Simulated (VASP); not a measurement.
**EuRu3: single point with PBE+U**

The system is EuRu3.

```
Eu Ru
1.0
     4.08455    0.00000    0.00000
     0.00000    4.08455    0.00000
     0.00000    0.00000    4.08455
Eu Ru
1 3
Direct
  0.00000 0.00000 0.00000
  0.00000 0.50000 0.50000
  0.50000 0.50000 0.00000
  0.50000 0.00000 0.50000
```

```yaml
Program: VASP 6.6.1
Task: single point
Functional: PBE
Potentials_or_basis: VASP PAW PBE potentials, release 64 (Eu, Ru_pv)
Cutoff: 690 eV
k_mesh: 8 × 8 × 8
Occupations: gaussian, width 0.05 eV
Spin: collinear spin, ferrimagnetic start
Starting_moments: "[7.25, -0.69, -0.69, -0.69] μB"
Hubbard_terms: Eu f U = 6.0 eV
```

| Quantity | Value |
| --- | --- |
| Pressure | -0.2 GPa |
| Net moment | 4.88 μB per cell |
| Site moments | Eu +6.45; Ru -0.59 μB |
| Valence electrons inside the program's atomic spheres | Eu 15.07; Ru 12.53 |

Levels at points of the mesh, in eV from the Fermi level:
Spin up:
```csv
k point,band 29,band 30,band 31,band 32,band 33,band 34,band 35,band 36
"(0.00, 0.00, 0.00)",-0.83,-0.83,0.83,0.83,1.69,2.06,2.06,2.06
"(0.50, 0.00, 0.00)",-1.03,-1.03,-0.22,0.03,0.40,0.42,0.42,1.14
"(0.50, 0.50, 0.00)",-0.97,-0.96,-0.96,-0.53,0.01,0.04,0.04,0.25
"(0.50, 0.50, 0.50)",-0.83,-0.83,-0.31,-0.31,1.11,1.70,1.70,1.70
```
Spin down:
| k point | band 24 | band 25 | band 26 | band 27 | band 28 | band 29 | band 30 | band 31 |
| --- | --- | --- | --- | --- | --- | --- | --- | --- |
| (0.00, 0.00, 0.00) | 0.28 | 0.28 | 1.23 | 1.71 | 1.71 | 1.71 | 4.55 | 4.55 |
| (0.50, 0.00, 0.00) | -0.65 | -0.45 | -0.35 | -0.35 | -0.35 | 0.48 | 1.71 | 3.89 |
| (0.50, 0.50, 0.00) | -1.42 | -0.93 | -0.77 | -0.77 | -0.30 | -0.08 | 0.33 | 3.95 |
| (0.50, 0.50, 0.50) | -0.70 | -0.70 | 0.81 | 1.31 | 1.31 | 1.31 | 3.56 | 3.56 |

Eigenvalues of the final occupation matrices:
```tsv
site	spin	trace	eigenvalues
site 1 f	1	6.49	0.86 0.86 0.86 0.98 0.98 0.98 0.98
site 1 f	2	0.04	0.00 0.00 0.00 0.01 0.01 0.01 0.01
```

Run time: 4.8 min on 4 MPI ranks on Intel(R) Xeon(R) Platinum 8488C (Sapphire Rapids) (shared host), peak memory 0.66 GiB a rank.

Caveat: spin-orbit coupling is left out, which moves the levels of the heavy elements. The state reached can hang on the start; a lower one may exist.
